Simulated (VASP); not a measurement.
Input of a VASP 6.6.1 run:

Contents of INCAR:

```
PREC = Accurate
ENCUT = 500
EDIFF = 1E-6
ISMEAR = -4
SIGMA = 0.15
LREAL = False
LASPH = True
NELM = 120
ALGO = Normal
ISIF = 2
LWAVE = False
LCHARG = False
GGA = PS
NBANDS = 32
GGA_COMPAT = False
```

The input KPOINTS:

```
regular mesh
0
Gamma
  17 17 5
```

POSCAR

```
Ti
1.0
   -1.6410000000      1.6410000000     -1.6410000000
   -1.6410000000     -1.6410000000      1.6410000000
    0.0000000000      7.6246601718      7.6246601718
Ti
4
Direct
    0.0000000000      0.0000000000      0.7532794735
    0.5000000000      0.5000000000      0.1076113534
    0.0000000000      0.0000000000      0.3228340601
    0.5000000000      0.5000000000      0.5380567668
```

Potentials or basis: VASP PAW PBE potentials, release 64 (Ti_sv).

The run is started by

```bash
$ cat potpaw_PBE.64/Ti_sv/POTCAR > POTCAR
$ mpirun -np 1 vasp_std > vasp.out
```

(1) Predict the band gap on the k mesh.

(2) What does it give for the pressure?

(3) What does it give for the largest force?

Results:

(1) zero (bands 24 and 25 overlap by 0.89 eV).

(2) -10.5 GPa.

(3) 0.497 eV/Å.

Caveat: the cell stands under tension; the PAW data sets were made with another functional, which shifts forces and pressure a little; tetrahedron occupations give inexact forces and stress in metals.

Cost: the PBEsol single point behind this (4 atoms in its input) took 22 min of wall time on one MPI rank of virtual AMD Turin. The host was shared with other jobs.
